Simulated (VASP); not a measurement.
Write the native input for VASP 6.6.1 that does the following.

- Task: single point
- Functional: r2SCAN
- Potentials or basis: VASP PAW PBE potentials, release 64 (P)
- Cutoff: 520 eV
- k mesh: 7 × 7 × 7
- Occupations: fermi-dirac, width 0.1 eV
- Spin: no spin polarisation
- Dipole correction: no
- Further INCAR settings: ALGO = Normal; EDIFF = 1e-07; NBANDS = 30

The system is P.

```
CELL_PARAMETERS angstrom
4.91215 0.00000 0.00000
0.00000 4.91215 0.00000
0.00000 0.00000 4.91215
ATOMIC_POSITIONS crystal
P 0.00000 0.00000 0.00000
P 0.50000 0.50000 0.50000
P 0.25000 0.00000 0.50000
P 0.75000 0.00000 0.50000
P 0.50000 0.25000 0.00000
P 0.50000 0.75000 0.00000
P 0.00000 0.50000 0.25000
P 0.00000 0.50000 0.75000
```

These files were run (other wordings do the same):

POSCAR

```
P
1.0
    4.9121531921      0.0000000000      0.0000000000
    0.0000000000      4.9121531921      0.0000000000
    0.0000000000      0.0000000000      4.9121531921
P
8
Direct
    0.0000000000      1.0000000000      1.0000000000
    0.5000000000      0.5000000000      0.5000000000
    0.2500000000      0.0000000000      0.5000000000
    0.7500000000      0.0000000000      0.5000000000
    0.5000000000      0.2500000000      0.0000000000
    0.5000000000      0.7500000000      1.0000000000
    1.0000000000      0.5000000000      0.2500000000
    1.0000000000      0.5000000000      0.7500000000
```

INCAR.step1

```
SYSTEM = P
  PREC = Accurate
  ENCUT = 520
  ISMEAR = -1
  SIGMA = 0.1
  LREAL = .FALSE.
  LASPH = .TRUE.
  NELM = 80
  NBANDS = 30
  GGA = PE
  ALGO = Normal
  EDIFF = 1E-4
  LWAVE = .TRUE.
  LCHARG = .FALSE.
```

INCAR.step2

```
SYSTEM = P
  PREC = Accurate
  ENCUT = 520
  EDIFF = 1E-7
  ISMEAR = -1
  SIGMA = 0.1
  LREAL = .FALSE.
  LASPH = .TRUE.
  NELM = 80
  ALGO = Normal
  ISIF = 2
  LWAVE = .FALSE.
  LCHARG = .FALSE.
  METAGGA = R2SCAN
  LMIXTAU = .TRUE.
  NBANDS = 30
  ISTART = 1
```

KPOINTS

```
regular mesh
0
G
  7 7 7
  0 0 0
```

Potentials or basis: VASP PAW PBE potentials, release 64 (P).

Command:

```console
$ cat potpaw_PBE.64/P/POTCAR > POTCAR
$ cp INCAR.step1 INCAR
$ mpirun -np 1 vasp_std > vasp.out
$ cp INCAR.step2 INCAR
$ mpirun -np 1 vasp_std > vasp.out
```

Results of the run:

| Item | Value |
| --- | --- |
| Pressure | 0.3 GPa |
| Band gap on the k mesh | zero (bands 20 and 21 overlap by 1.25 eV) |

Caveat: the PAW data sets were made with another functional, which shifts forces and pressure a little.

It took 2.6 min on 1 thread of Intel(R) Xeon(R) Platinum 8559C (Emerald Rapids) (shared host), peak memory 0.26 GiB.
